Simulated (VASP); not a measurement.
# Cu (Im-3m) in VASP: single point with PBEsol

Aim: the single point of Cu with PBEsol.

Everything below comes from runs of VASP 6.6.1. Logs are shortened: lines on timing, memory, paths and dates and some standing lists are left out, and cuts for length are marked.

### 1 The cell of the first run

Symmetry: Im-3m, No. 229, cubic system. The conventional cell has a = 2.831 Å, b = 2.831 Å, c = 2.831 Å, α = 90.00°, β = 90.00°, γ = 90.00°. Cu (site symmetry m-3m) has 14 Cu at 2.45 to 2.83 Å within 3.2 Å.

This isn't the form of Cu at room conditions, which is fcc.

### 2 Single point, PBEsol

INCAR reads:

```
SYSTEM = Cu
PREC     = Accurate       ! precision mode
ENCUT    = 600            ! plane-wave cutoff, eV
EDIFF    = 1E-6           ! SCF threshold, eV
ISMEAR   = 0              ! smearing method
SIGMA    = 0.1            ! smearing width, eV
LREAL    = .FALSE.        ! projectors in reciprocal space
LASPH    = .TRUE.         ! aspherical terms in the spheres
NELM     = 120            ! most SCF steps
ALGO     = Normal         ! electronic algorithm
ISIF     = 2              ! what is computed and relaxed
LWAVE    = .FALSE.        ! write WAVECAR
LCHARG   = .FALSE.        ! write CHGCAR
GGA      = PS             ! functional
NBANDS   = 12             ! bands
GGA_COMPAT= .FALSE.
```

KPOINTS reads:

```
Automatic mesh
0
G
  32 32 32
  0 0 0
```

POSCAR reads:

```
Cu
1.0
   -1.4156893689      1.4156893689      1.4156893689
    1.4156893689     -1.4156893689      1.4156893689
    1.4156893689      1.4156893689     -1.4156893689
Cu
1
Direct
    0.0000000000      0.0000000000      0.0000000000
```

Potentials or basis: VASP PAW PBE potentials, release 64 (Cu).

On the command line:

```sh
> cat potpaw_PBE.64/Cu/POTCAR > POTCAR
> mpirun -np 1 vasp_std > vasp.out
```

OUTCAR:

```text
SYSTEM = Cu
   PREC = Accurate
   ENCUT = 600
   EDIFF = 1E-6
   ISMEAR = 0
   LREAL = .FALSE.
   LASPH = .TRUE.
   NELM = 120
   ISIF = 2
   GGA = PS

 ion  position               nearest neighbor table
   1  0.000  0.000  0.000-

  LATTYP: Found a body centered cubic cell.
 ALAT       =     2.8313787378

  Lattice vectors:

 A1 = (  -1.4156893689,   1.4156893689,   1.4156893689)
 A2 = (   1.4156893689,  -1.4156893689,   1.4156893689)
 A3 = (   1.4156893689,   1.4156893689,  -1.4156893689)

Analysis of symmetry for initial positions (statically):
=====================================================================
 Subroutine PRICEL returns:
 Original cell was already a primitive cell.

 Routine SETGRP: Setting up the symmetry group for a
 body centered cubic supercell.

 Subroutine GETGRP returns: Found 48 space group operations
 (whereof 48 operations were pure point group operations)
 out of a pool of 48 trial point group operations.

The static configuration has the point symmetry O_h .

Analysis of symmetry for dynamics (positions and initial velocities):
=====================================================================
 Subroutine PRICEL returns:
 Original cell was already a primitive cell.

 Routine SETGRP: Setting up the symmetry group for a
 body centered cubic supercell.

 Subroutine GETGRP returns: Found 48 space group operations
 (whereof 48 operations were pure point group operations)
 out of a pool of 48 trial point group operations.

The dynamic configuration has the point symmetry O_h .

 Subroutine INISYM returns: Found 48 space group operations
 (whereof 48 operations are pure point group operations),
 and found     1 'primitive' translations

----------------------------------------------------------------------------------------

                                     Primitive cell

  volume of cell :      11.3492

  direct lattice vectors                    reciprocal lattice vectors
    -1.415689369  1.415689369  1.415689369     0.000000000  0.353184824  0.353184824
     1.415689369 -1.415689369  1.415689369     0.353184824  0.000000000  0.353184824
     1.415689369  1.415689369 -1.415689369     0.353184824  0.353184824  0.000000000

  length of vectors
     2.452045915  2.452045915  2.452045915     0.499478768  0.499478768  0.499478768

  position of ions in fractional coordinates (direct lattice)
     0.000000000  0.000000000  0.000000000

  ion indices of the primitive-cell ions
   primitive index   ion index
                 1           1

----------------------------------------------------------------------------------------

 KPOINTS: Automatic mesh

Automatic generation of k-mesh.
 Grid dimensions read from file:
 generate k-points for:   32   32   32

 Generating k-lattice:

  Cartesian coordinates                     Fractional coordinates (reciprocal lattice)
     0.000000000  0.011037026  0.011037026     0.031250000  0.000000000  0.000000000
     0.011037026  0.000000000  0.011037026     0.000000000  0.031250000  0.000000000
     0.011037026  0.011037026  0.000000000     0.000000000  0.000000000  0.031250000

  Length of vectors
     0.015608711  0.015608711  0.015608711

  Shift w.r.t. Gamma in fractional coordinates (k-lattice)
     0.000000000  0.000000000  0.000000000

 Subroutine IBZKPT returns following result:
 ===========================================

 Found    897 irreducible k-points:

 Following reciprocal coordinates:
            Coordinates               Weight
  0.000000  0.000000  0.000000      1.000000
  0.031250  0.000000  0.000000     12.000000
  0.062500  0.000000  0.000000     12.000000
  0.093750  0.000000  0.000000     12.000000
  0.125000  0.000000  0.000000     12.000000
  0.156250  0.000000  0.000000     12.000000
[... 16 lines left out ...]
  0.187500  0.031250  0.000000     48.000000
  0.218750  0.031250  0.000000     48.000000
 [... further k-points ...]
   k-points           NKPTS =    897   k-points in BZ     NKDIM =    897   number of bands    NBANDS=     12
   number of dos      NEDOS =    301   number of ions     NIONS =      1
   total plane-waves  NPLWV =   8000
   dimension x,y,z NGX =    20 NGY =   20 NGZ =   20
   dimension x,y,z NGXF=    40 NGYF=   40 NGZF=   40
   ions per type =               1
   NGX,Y,Z   is equivalent  to a cutoff of  13.56, 13.56, 13.56 a.u.
   NGXF,Y,Z  is equivalent  to a cutoff of  27.12, 27.12, 27.12 a.u.
 SYSTEM =  Cu
   PREC   = accura    normal or accurate (medium, high low for compatibility)
   ISTART =      0    job   : 0-new  1-cont  2-samecut
   ICHARG =      2    charge: 1-file 2-atom 10-const
   ISPIN  =      1    spin polarized calculation?
   LNONCOLLINEAR =      F non collinear calculations
   LSORBIT =      F    spin-orbit coupling
   LASPH  =      T    aspherical Exc in radial PAW
   ENCUT  =  600.0 eV  44.10 Ry    6.64 a.u.   4.90  4.90  4.90*2*pi/ulx,y,z
   NELM   =    120;   NELMIN=  2; NELMDL= -5     # of ELM steps
   EDIFF  = 0.1E-05   stopping-criterion for ELM
   LREAL  =      F    real-space projection
   EDIFFG = 0.1E-04   stopping-criterion for IOM
   NSW    =      0    number of steps for IOM
   IBRION =     -1    ionic relax: 0-MD 1-quasi-New 2-CG
   NFREE  =      0    steps in history (QN), initial steepest desc. (CG)
   ISIF   =      2    stress and relaxation
   ISYM   =      2    0-nonsym 1-usesym 2-fastsym
   POTIM  = 0.5000    time-step for ionic-motion
   TEBEG  =    0.0;   TEEND  =   0.0 temperature during run
   PSTRESS=    0.0 pullay stress
   NELECT =      11.0000    total number of electrons
   NUPDOWN=      -1.0000    fix difference up-down
   EMIN   =  10.00;   EMAX   =-10.00  energy-range for DOS
   EFERMI =   0.00;   METHOD = LEGACY
   ISMEAR =     0;   SIGMA  =   0.10  broadening in eV -4-tet -1-fermi 0-gaus
   EFERMI_NEDOS =   21; number of points for ismear=-14 and -15
   IALGO  =     38    algorithm
   IMIX   =      4    mixing-type and parameters
     AMIX     =   0.40;   BMIX     =  1.00
     AMIX_MAG =   1.60;   BMIX_MAG =  1.00
  volume/ion in A,a.u.               =      11.35        76.59
  Fermi-wavevector in a.u.,A,eV,Ry     =   1.620135  3.061610 35.713063  2.624836
  Thomas-Fermi vector in A             =   2.714122
   LORBIT       =      0    0 simple, 1 ext, 2 COOP (PROOUT), +10 PAW based schemes
   GGA     = PS    functional components
   LHFCALC =     F    Hartree Fock is set to
   AEXX    =    0.0000 exact exchange contribution
   IVDW    =     0    specifies the selected vdW correction
   LEPSILON=     F    determine dielectric tensor
   LRPA    =     F    only Hartree local field effects (RPA)
 non-spin polarized calculation
 Gauss-broadening in eV      SIGMA  =   0.10
  energy-cutoff  :      600.00
  volume of cell :       11.35
 maximum number of plane-waves:       394
   NGX =  9   NGY =  9   NGZ =  9

 number of electron      10.9999986 magnetization

 Free energy of the ion-electron system (eV)
  ---------------------------------------------------
  ext. energy  EPLUGINS =         0.00000000
  ---------------------------------------------------
  free energy    TOTEN  =        -4.27096131 eV

  energy without entropy =       -4.26894954  energy(sigma->0) =       -4.26995542

 E-fermi :   7.9035     XC(G=0): -13.1434

 val. band max:        7.9013805080   @ k =   0.3125   0.1250   0.0625
 cond. band min:       7.9079670655   @ k =   0.2812   0.1250   0.0937
 fundamental gap:      0.0065865575
 Fermi energy:         7.9035159496

 k-point     1 :       0.0000    0.0000    0.0000
  band No.  band energies     occupation
      1      -1.7885      2.00000
      2       4.6704      2.00000
      3       4.6704      2.00000
      4       4.6704      2.00000
      5       5.7542      2.00000
      6       5.7542      2.00000
      7      33.3344      0.00000
      8      33.3344      0.00000
      9      33.3344      0.00000
     10      37.2460      0.00000
     11      37.2461      0.00000
     12      37.2486      0.00000

 k-point     2 :       0.0312    0.0000    0.0000
  band No.  band energies     occupation
      1      -1.7497      2.00000
      2       4.6628      2.00000
      3       4.6702      2.00000
      4       4.6859      2.00000
      5       5.7465      2.00000
      6       5.7548      2.00000
      7      32.8791      0.00000
      8      33.2350      0.00000
      9      33.2417      0.00000
     10      36.4226      0.00000
     11      36.4619      0.00000
     12      36.4962      0.00000

 k-point     3 :       0.0625    0.0000    0.0000
  band No.  band energies     occupation
      1      -1.6335      2.00000
      2       4.6403      2.00000
      3       4.6689      2.00000
      4       4.7318      2.00000
      5       5.7246      2.00000
      6       5.7565      2.00000
      7      31.7108      0.00000
      8      32.9200      0.00000
      9      32.9723      0.00000
     10      35.3959      0.00000
     11      35.6390      0.00000
     12      35.8917      0.00000

 k-point     4 :       0.0937    0.0000    0.0000
  band No.  band energies     occupation
      1      -1.4414      2.00000
      2       4.6038      2.00000
      3       4.6650      2.00000
      4       4.8071      2.00000
      5       5.6924      2.00000
      6       5.7595      2.00000
      7      30.1842      0.00000
      8      32.3399      0.00000
      9      32.6164      0.00000
     10      34.2953      0.00000
     11      35.0470      0.00000
     12      35.6991      0.00000

 k-point     5 :       0.1250    0.0000    0.0000
  band No.  band energies     occupation
      1      -1.1756      2.00000
      2       4.5550      2.00000
      3       4.6562      2.00000
      4       4.9098      2.00000
      5       5.6559      2.00000
      6       5.7639      2.00000
      7      28.5192      0.00000
      8      31.5927      0.00000
      9      32.2257      0.00000
     10      33.2276      0.00000
     11      34.5690      0.00000
     12      35.8112      0.00000
[... 228 lines left out ...]
      1      -0.9881      2.00000
      2       4.5282      2.00000
      3       4.6368      2.00000
      4       4.9867      2.00000
      5       5.6318      2.00000
      6       5.7702      2.00000
      7      27.6776      0.00000
      8      30.5052      0.00000
      9      32.1657      0.00000
     10      32.6929      0.00000
     11      34.8822      0.00000
     12      35.8004      0.00000

 k-point    22 :       0.1562    0.0312    0.0000
  band No.  band energies     occupation
      1      -0.6200      2.00000
      2       4.4647      2.00000
      3       4.6181      2.00000
      4       5.1260      2.00000
      5       5.6014      2.00000
      6       5.7782      2.00000
      7      25.9738      0.00000
      8      29.7730      0.00000
      9      31.2835      0.00000
     10      32.2211      0.00000
     11      34.4610      0.00000
     12      36.1773      0.00000

 k-point    23 :       0.1875    0.0312    0.0000
  band No.  band energies     occupation
      1      -0.1920      2.00000
      2       4.3947      2.00000
      3       4.5961      2.00000
      4       5.2847      2.00000
      5       5.5826      2.00000
      6       5.7877      2.00000
      7      24.2800      0.00000
      8      29.0609      0.00000
      9      30.4065      0.00000
     10      31.8068      0.00000
     11      34.1099      0.00000
     12      36.6793      0.00000

 k-point    24 :       0.2187    0.0312    0.0000
  band No.  band energies     occupation
      1       0.2845      2.00000
      2       4.3211      2.00000
      3       4.5803      2.00000
      4       5.4580      2.00000
      5       5.5782      2.00000
      6       5.7988      2.00000
      7      22.6162      0.00000
      8      28.3848      0.00000
      9      29.5731      0.00000
     10      31.4371      0.00000
     11      33.8257      0.00000
     12      37.2821      0.00000

 [... further k-points ...]

------------------------ aborting loop because EDIFF is reached ----------------------------------------

  FORCE on cell =-STRESS in cart. coord.  units (eV):
  Direction    XX          YY          ZZ          XY          YZ          ZX
  --------------------------------------------------------------------------------------
  -------------------------------------------------------------------------------------
  Total        0.0661958      0.0661958      0.0661958      0.0000000      0.0000000      0.0000000
  in kB        9.3449532      9.3449532      9.3449532      0.0000000      0.0000000      0.0000000
  external PRESSURE =       9.3449532 kB  Pullay stress =       0.0000000 kB

 VOLUME and BASIS-vectors are now :
 -----------------------------------------------------------------------------
  energy-cutoff  :      600.00
  volume of cell :       11.35
      direct lattice vectors                 reciprocal lattice vectors
    -1.415689369  1.415689369  1.415689369     0.000000000  0.353184824  0.353184824
     1.415689369 -1.415689369  1.415689369     0.353184824  0.000000000  0.353184824
     1.415689369  1.415689369 -1.415689369     0.353184824  0.353184824  0.000000000

 POSITION                                       TOTAL-FORCE (eV/Angst)
 -----------------------------------------------------------------------------------
      0.00000      0.00000      0.00000        -0.000000      0.000000      0.000000
 -----------------------------------------------------------------------------------
    total drift:                                0.000000     -0.000000      0.000000

  FREE ENERGIE OF THE ION-ELECTRON SYSTEM (eV)
  ---------------------------------------------------
  free  energy   TOTEN  =        -4.2709613055 eV

  energy  without entropy=       -4.2689495389  energy(sigma->0) =       -4.26995542
```

Run time: 2.6 min. Hardware: 1 thread of Intel Xeon 8481C, shared host; peak memory 0.25 GiB.

Results:

- Free energy: -4.2710 eV
- Pressure: 0.9 GPa
- Band gap on the k mesh: zero (an odd number of electrons rules out a gap without spin polarisation)

Levels at points of the mesh, in eV from the Fermi level:
```csv
k point,band 2,band 3,band 4,band 5,band 6,band 7,band 8,band 9
"(0.00, 0.00, 0.00)",-3.23,-3.23,-3.23,-2.15,-2.15,25.43,25.43,25.43
"(0.50, 0.00, 0.00)",-3.99,-2.19,-2.03,-1.37,-0.73,4.55,17.80,17.99
"(0.50, 0.50, 0.50)",-4.86,-1.56,-1.56,-1.56,8.33,8.33,8.33,13.89
```

Caveat: the PAW data sets were made with another functional, which shifts forces and pressure a little.
